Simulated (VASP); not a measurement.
Crystal: Be2WN3.

```
CELL_PARAMETERS angstrom
4.66125 -2.02706 0.00000
4.66125 2.02706 0.00000
-0.06689 0.00000 3.10116
ATOMIC_POSITIONS crystal
Be 0.65669 0.65669 0.50719
Be 0.34331 0.34331 0.49281
W 0.00000 0.00000 0.00000
N 0.85976 0.85976 0.49067
N 0.50000 0.50000 0.00000
N 0.14024 0.14024 0.50933
```

The cell was generated, and may not be a known phase.

| Item | Value |
| --- | --- |
| Program | VASP 6.6.1 |
| Task | relaxation of cell and atoms |
| Functional | PBE |
| Potentials or basis | VASP PAW PBE potentials, release 64 (Be, W_sv, N) |
| Cutoff | 600 eV |
| k mesh | 3 × 3 × 4 |
| Occupations | gaussian, width 0.15 eV |
| Spin | no spin polarisation |

At the start: pressure -9.9 GPa; volume 9.77 Å³/atom.

Task: How do energy, volume and symmetry change on relaxing?

Result: Over 16 steps the energy falls by 211.3 meV/atom and the volume is 8.74 Å³/atom (-10.5 %); space group C2/m (No. 12, to 0.1 Å) before, Cmmm (No. 65, to 0.1 Å).

Step by step:
| step | energy change (eV) | largest force (eV/Å) | pressure (GPa) | volume (Å³) |
| --- | --- | --- | --- | --- |
| 1 | 0.0000 | 3.9148 | -9.87 | 58.60 |
| 2 | -0.7738 | 1.3288 | 2.10 | 53.61 |
| 3 | -0.8455 | 0.1144 | -2.25 | 54.65 |
| 4 | -0.9958 | 0.9494 | 2.18 | 53.21 |
| 5 | -1.0028 | 1.2709 | 3.97 | 52.81 |
| 6 | -1.1136 | 1.0600 | 1.24 | 53.02 |
| 7 | -1.1658 | 1.0534 | -0.10 | 53.26 |
| 8 | -1.2365 | 0.1772 | -4.14 | 53.46 |
| 9 | -1.2365 | 0.1735 | -4.17 | 53.46 |
| 10 | -1.2618 | 0.0818 | 1.29 | 52.25 |
| 11 | -1.2618 | 0.0800 | 1.10 | 52.29 |
| 12 | -1.2655 | 0.1585 | -0.23 | 52.41 |
| 13 | -1.2656 | 0.1474 | -0.15 | 52.40 |
| 14 | -1.2668 | 0.0883 | 0.07 | 52.39 |
| 15 | -1.2670 | 0.1129 | 0.22 | 52.38 |
| 16 | -1.2679 | 0.0499 | -0.01 | 52.43 |

Final structure:
```
CELL_PARAMETERS angstrom
4.21825 -2.13508 0.03058
4.21825 2.13508 0.03058
-0.03986 0.00000 2.91043
ATOMIC_POSITIONS crystal
Be 0.63979 0.63979 0.49925
Be 0.36021 0.36021 0.50075
W 0.00000 0.00000 0.00000
N 0.83272 0.83272 0.49625
N 0.50000 0.50000 0.00000
N 0.16728 0.16728 0.50375
```

Caveat: the k points lie up to 0.55 Å⁻¹ apart in the final cell, too coarse for converged energies and pressures of a metal; an odd number of electrons without spin polarisation forces a metal; a magnetic or distorted state may lie lower; the relaxation stopped at a loose force limit of 0.08 eV/Å, so its end isn't a converged minimum.

The PBE cell relaxation behind this (6 atoms in its input) took 3.8 min on one MPI rank of Intel Xeon 8481C. Command: `mpirun -np 1 vasp_std > vasp.out`. The host was shared, so the time is rough.
